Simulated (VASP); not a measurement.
Here is a VASP 6.6.1 calculation.

The input INCAR:

```
PREC = Accurate
ENCUT = 600
EDIFF = 1E-6
ISMEAR = 0
SIGMA = 0.02
LREAL = False
LASPH = True
NELM = 120
ALGO = Normal
ISIF = 2
LWAVE = False
LCHARG = False
GGA = CA
NBANDS = 27
GGA_COMPAT = False
```

Contents of KPOINTS:

```
regular mesh
0
Gamma
  8 8 8
```

POSCAR

```
KTaO3
1.0
    3.9433016547      0.0000000000      0.0000000000
    0.0000000000      3.9433016547      0.0000000000
    0.0000000000      0.0000000000      3.9624210016
K Ta O
1 1 3
Direct
    0.0000000000      0.0000000000      0.0000000000
    0.5000000000      0.5000000000      0.5000000000
    0.5000000000      0.5000000000      0.0000000000
    0.5000000000      0.0000000000      0.5000000000
    0.0000000000      0.5000000000      0.5000000000
```

Potentials or basis: VASP PAW LDA potentials, release 64 (K_sv, Ta_pv, O).

Run with:

```console
$ cat potpaw_LDA.64/K_sv/POTCAR potpaw_LDA.64/Ta_pv/POTCAR potpaw_LDA.64/O/POTCAR > POTCAR
$ mpirun -np 1 vasp_std > vasp.out
```

Problem. What does it give for the band gap on the k mesh?

Solution. 2.08 eV (least direct gap 2.68 eV).

Problem. Predict the pressure.

Solution. 1.6 GPa.

Stress tensor (GPa, compression positive):
```
2.24 0.00 0.00
0.00 2.24 0.00
0.00 0.00 0.22
```

Caveat: spin-orbit coupling is left out, which moves the levels of the heavy elements. A k mesh can miss the band edges.

Timing: the LDA single point behind this (5 atoms in its input) took 71 s on one MPI rank of Intel Xeon 8481C. The host was shared with other jobs, which can slow a run.
